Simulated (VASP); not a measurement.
Write the native input for VASP 6.6.1 that does the following.

* Task: single point
* Functional: PBE
* Potentials or basis: VASP PAW PBE potentials, release 64 (Rh_pv)
* Cutoff: 520 eV
* k mesh: 22 × 22 × 22
* Occupations: gaussian, width 0.15 eV
* Spin: collinear spin, ferromagnetic start
* Starting moments: [0.5] μB
* Fixed moment: 0.5 μB
* Dipole correction: no
* Further INCAR settings: ALGO = Normal; EDIFF = 1e-06; NBANDS = 18

The structure of Rh lies in POSCAR:

```
Rh
1.0
    0.0000000000      1.8759669087      1.8759669087
    1.8759669087      0.0000000000      1.8759669087
    1.8759669087      1.8759669087      0.0000000000
Rh
1
Direct
    0.0000000000      0.0000000000      0.0000000000
```

These files were run (other wordings do the same):

INCAR

```
SYSTEM = Rh
PREC = Accurate
ENCUT = 520
EDIFF = 1E-6
ISMEAR = 0
SIGMA = 0.15
LREAL = .FALSE.
LASPH = .TRUE.
NELM = 150
ALGO = Normal
ISIF = 2
LWAVE = .FALSE.
LCHARG = .FALSE.
ISPIN = 2
MAGMOM = 0.5
LORBIT = 11
NUPDOWN = 0.5
LMAXMIX = 4
GGA = PE
NBANDS = 18
```

KPOINTS

```
Automatic mesh
0
G
  22 22 22
  0 0 0
```

Potentials or basis: VASP PAW PBE potentials, release 64 (Rh_pv).

Command:

```console
$ cat potpaw_PBE.64/Rh_pv/POTCAR > POTCAR
$ mpirun -np 1 vasp_std > vasp.out
```

It gave:

```yaml
Pressure: 20.9 GPa
Net_moment: 0.50 μB per cell
Site_moments: Rh +0.49 μB
Valence_electrons_inside_the_program's_atomic_spheres: Rh 13.87
```

Caveat: the cell stands under pressure; the total moment is fixed, so each spin has its own Fermi level and the state may be an excited one.

Wall time 63 s on 1 thread of AMD EPYC 9R45 96-Core Processor (Zen 5), on a shared host, peak memory 0.19 GiB.
